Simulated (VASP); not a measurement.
KTaO3:

```xyz
5
Lattice="3.9900 0.0000 0.0000 0.0000 3.9900 0.0000 0.0000 0.0000 3.9900" Properties=species:S:1:pos:R:3 pbc="T T T"
K     0.0000    0.0000    0.0000
Ta    1.9950    1.9950    1.9950
O     1.9950    1.9950    0.0000
O     0.0000    1.9950    1.9950
O     1.9950    0.0000    1.9950
```

| Item | Value |
| --- | --- |
| Program | VASP 6.6.1 |
| Task | relaxation of cell and atoms |
| Functional | LDA |
| Potentials or basis | VASP PAW LDA potentials, release 64 (K_sv, Ta_pv, O) |
| Cutoff | 600 eV |
| k mesh | 5 × 5 × 5 |
| Occupations | fermi-dirac, width 0.05 eV |
| Spin | no spin polarisation |

At the start: pressure -4.9 GPa; volume 12.70 Å³/atom.

**Question.** How do energy, volume and symmetry change on relaxing?

**Answer.** Over 3 steps the energy falls by 4.6 meV/atom and the volume is 12.41 Å³/atom (-2.3 %); space group Pm-3m (No. 221, to 0.1 Å) before and after.

Step by step:
| step | energy change (eV) | largest force (eV/Å) | pressure (GPa) | volume (Å³) |
| --- | --- | --- | --- | --- |
| 1 | 0.0000 | 0.0000 | -4.88 | 63.52 |
| 2 | 0.0239 | 0.0000 | 7.72 | 60.03 |
| 3 | -0.0230 | 0.0000 | -0.04 | 62.05 |

Final structure:
```
CELL_PARAMETERS angstrom
3.95899 0.00000 0.00000
0.00000 3.95899 0.00000
0.00000 0.00000 3.95899
ATOMIC_POSITIONS crystal
K 0.00000 0.00000 0.00000
Ta 0.50000 0.50000 0.50000
O 0.50000 0.50000 0.00000
O 0.00000 0.50000 0.50000
O 0.50000 0.00000 0.50000
```

Time and hardware: the LDA cell relaxation behind this (5 atoms in its input) took 15 s of wall time on one MPI rank of Intel Xeon 8481C. The command was `mpirun -np 1 vasp_std > vasp.out`. The host was shared with other jobs, which can slow a run.
